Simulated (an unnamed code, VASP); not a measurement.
Al4Ni3Pd: VASP beside the unnamed code

```
Al Ni Pd
1.0
     4.14396    0.00000    0.00000
     0.00000    4.14396    0.00000
     0.00000    0.00000    5.94591
Al Ni Pd
4 3 1
Direct
  0.50000 0.00000 0.73919
  0.50000 0.00000 0.26081
  0.00000 0.50000 0.73919
  0.00000 0.50000 0.26081
  0.00000 0.00000 0.50000
  0.00000 0.00000 0.00000
  0.50000 0.50000 0.50000
  0.50000 0.50000 0.00000
```

Alike in both runs: functional PBE; k mesh 10 × 10 × 6; occupations gaussian, width 0.1 eV; no spin polarisation.

The unnamed code relaxed the structure, and its values are those at the end. VASP's run is a single point on that final structure, the one shown.

|  | VASP | unnamed code |
| --- | --- | --- |
| version | VASP 6.6.1 | unnamed code |
| potentials or method | VASP PAW PBE potentials, release 64 (Al, Ni, Pd) | scalar-relativistic, plane waves, PAW |
| plane-wave cutoff (eV) | 520 | 420 |
| valence electrons in the cell | 52 | 84 |

|  | VASP | unnamed code | unnamed code less VASP |
| --- | --- | --- | --- |
| gap on the k mesh at the Fermi level (eV) | none | none | - |
| pressure (GPa) | 0.1 | 0.0 | -0.13 |
| rms of the force components (eV/Å) | 0.003 | 0.002 | -0.0012 |

A gap of «none» marks a metal or a gap that the smearing closes. The functional is the same, so the differences come from potentials, cutoffs and numerics. VASP's potentials hold 52 valence electrons a cell and the unnamed code's 84, so a difference there can come from the potentials and not from the codes.

How long it took:

- unnamed code: 157 s of wall time on 1 thread of an Arm Neoverse V2, started by `dft run input.yaml --threads 1 --pin off --max-ram 2560MiB --backend cpu --events-out ev --progress --plain --runs-dir out`.

Each time is that of a single run on a host shared with other jobs, which can slow it. The unnamed code's time covers its whole relaxation, of 5 steps. The unnamed code was a development build. These times show the scale of the cost.
